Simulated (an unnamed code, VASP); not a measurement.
Two plane-wave programs on Ta2N

```xyz
3
Lattice="3.0618 -0.0715 0.0000 -1.5928 2.6874 0.0000 0.0000 0.0000 5.1223" Properties=species:S:1:pos:R:3 pbc="T T T"
Ta    1.5103    0.8481    3.8247
Ta   -0.0413    1.7678    1.2975
N     0.0000    0.0000    0.0000
```

Change from the starting cell: engineering shear strain xy -0.0467, normal strain along z +0.0700.

Alike in both runs: task single point; functional LDA; k mesh 15 × 15 × 8; occupations gaussian, width 0.15 eV; no spin polarisation.

|  | VASP | unnamed code |
| --- | --- | --- |
| version | VASP 6.6.1 | unnamed code |
| potentials or method | VASP PAW LDA potentials, release 64 (Ta_sv_GW, N) | scalar-relativistic, plane waves, PAW |
| plane-wave cutoff (eV) | 700 | 520 |
| valence electrons in the cell | 31 | 31 |

|  | VASP | unnamed code | unnamed code less VASP |
| --- | --- | --- | --- |
| gap on the k mesh at the Fermi level (eV) | none | none | - |
| pressure (GPa) | -17.0 | -17.7 | -0.68 |
| traceless stress, the component that is largest in VASP (GPa) | -7.98 | -7.87 | +0.119 |
| rms of the force components (eV/Å) | 0.052 | 0.042 | -0.0100 |

The unnamed code warns that its potentials were made for another functional, while VASP's fit it. LDA's correlation is that of Perdew and Zunger in VASP and of Perdew and Wang (1992) in the unnamed code. Atom by atom the forces differ by 0.015 eV/Å (rms over components). A gap of «none» marks a metal or a gap that the smearing closes.

Neither program's run includes spin-orbit coupling.

Run times:

- unnamed code: 45 s of wall time on 2 threads of an Arm Neoverse N1, started by `dft run input.yaml --threads 2 --pin off --max-ram 4096MiB --backend cpu --events-out ev --progress --plain --runs-dir out`.

Each time is that of a single run on a shared host, so it is rough. A run may also have computed things that aren't shown. The unnamed code was a development build.
